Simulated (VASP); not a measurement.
Wanted: the native input for a VASP 6.6.1 run.

- Task: single point
- Functional: PBE
- Dispersion: D3(BJ)
- Potentials or basis: VASP PAW PBE potentials, release 64 (B, N)
- Cutoff: 520 eV
- k mesh: 12 × 12 × 1
- Occupations: gaussian, width 0.05 eV
- Spin: no spin polarisation
- Dipole correction: yes
- Further INCAR settings: ALGO = Normal; EDIFF = 1e-06; NBANDS = 16; NELMDL = -8

The structure of BN lies in POSCAR:

```
BN
1.0
    2.5081782805      0.0000000000      0.0000000000
   -1.2540891402      2.1721461081      0.0000000000
    0.0000000000      0.0000000000     17.5000000000
B N
2 2
Direct
    0.3333333333      0.6666666667      0.2571428571
    0.8333333333      0.1666666667      0.5302857143
    0.6666666667      0.3333333333      0.2571428571
    1.1666666667     -0.1666666667      0.5302857143
```

This cell differs from its parent crystal: layers slid over each other.

The input as run:

INCAR

```
SYSTEM = BN
PREC     = Accurate       ! precision mode
ENCUT    = 520            ! plane-wave cutoff, eV
EDIFF    = 1E-6           ! SCF threshold, eV
ISMEAR   = 0              ! smearing method
SIGMA    = 0.05           ! smearing width, eV
LREAL    = .FALSE.        ! projectors in reciprocal space
LASPH    = .TRUE.         ! aspherical terms in the spheres
NELM     = 120            ! most SCF steps
ALGO     = Normal         ! electronic algorithm
ISIF     = 2              ! what is computed and relaxed
LWAVE    = .FALSE.        ! write WAVECAR
LCHARG   = .TRUE.         ! write CHGCAR
LDIPOL   = .TRUE.       
IDIPOL   = 3            
DIPOL    = 0.5 0.5 0.394
GGA      = PE             ! functional
IVDW     = 12             ! dispersion correction
LELF     = .TRUE.         ! ELF
LVHAR    = .TRUE.       
LVACPOTAV= .TRUE.       
NBANDS   = 16             ! bands
GGA_COMPAT= .FALSE.      
NELMDL   = -8
```

KPOINTS

```
regular mesh
0
G
  12 12 1
  0 0 0
```

Potentials or basis: VASP PAW PBE potentials, release 64 (B, N).

The run is started by

```bash
$ cat potpaw_PBE.64/B/POTCAR potpaw_PBE.64/N/POTCAR > POTCAR
$ mpirun -np 1 vasp_std > vasp.out
```

It gave:

| Item | Value |
| --- | --- |
| Largest force | 0.018 eV/Å |
| Band gap on the k mesh | 4.45 eV (least direct gap 4.65 eV) |
| Dispersion energy per atom | -0.086 eV |

Caveat: the cell differs from its parent crystal (layers slid over each other).

It took 96 s on 1 thread of Intel Xeon 8259CL (shared host), peak memory 0.26 GiB.
